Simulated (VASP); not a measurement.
A run of VASP 6.6.1:

File INCAR:

```
SYSTEM = AlN
  PREC = Accurate
  ENCUT = 520
  EDIFF = 1E-6
  ISMEAR = 0
  SIGMA = 0.02
  LREAL = .FALSE.
  LASPH = .TRUE.
  NELM = 120
  ALGO = Normal
  ISIF = 2
  LWAVE = .FALSE.
  LCHARG = .FALSE.
  LDIPOL = .TRUE.
  IDIPOL = 3
  DIPOL = 0.5 0.5 0.500
  GGA = PE
  NBANDS = 11
  GGA_COMPAT = .FALSE.
  NELMDL = -8
```

The input KPOINTS:

```
Automatic mesh
0
G
  9 9 1
  0 0 0
```

POSCAR

```
AlN
1.0
    3.0820000000      0.0000000000      0.0000000000
   -1.5410000000      2.6690902944      0.0000000000
    0.0000000000      0.0000000000     28.0000000000
Al N
1 1
Direct
    0.3333333333      0.6666666667      0.5076607143
    0.6666666667      0.3333333333      0.4923392857
```

Potentials or basis: VASP PAW PBE potentials, release 64 (Al, N).

Run with:

```sh
$ cat potpaw_PBE.64/Al/POTCAR potpaw_PBE.64/N/POTCAR > POTCAR
$ mpirun -np 1 vasp_std > vasp.out
```

Hardware: 1 thread of Intel(R) Xeon(R) Platinum 8375C CPU @ 2.90GHz (Ice Lake), with other jobs on the host.

Estimate the wall time of this run.

Run time: 78 s on 1 thread of Intel(R) Xeon(R) Platinum 8375C CPU @ 2.90GHz (Ice Lake) (shared host), peak memory 0.31 GiB. Counts: scf iterations 26, k points 12.
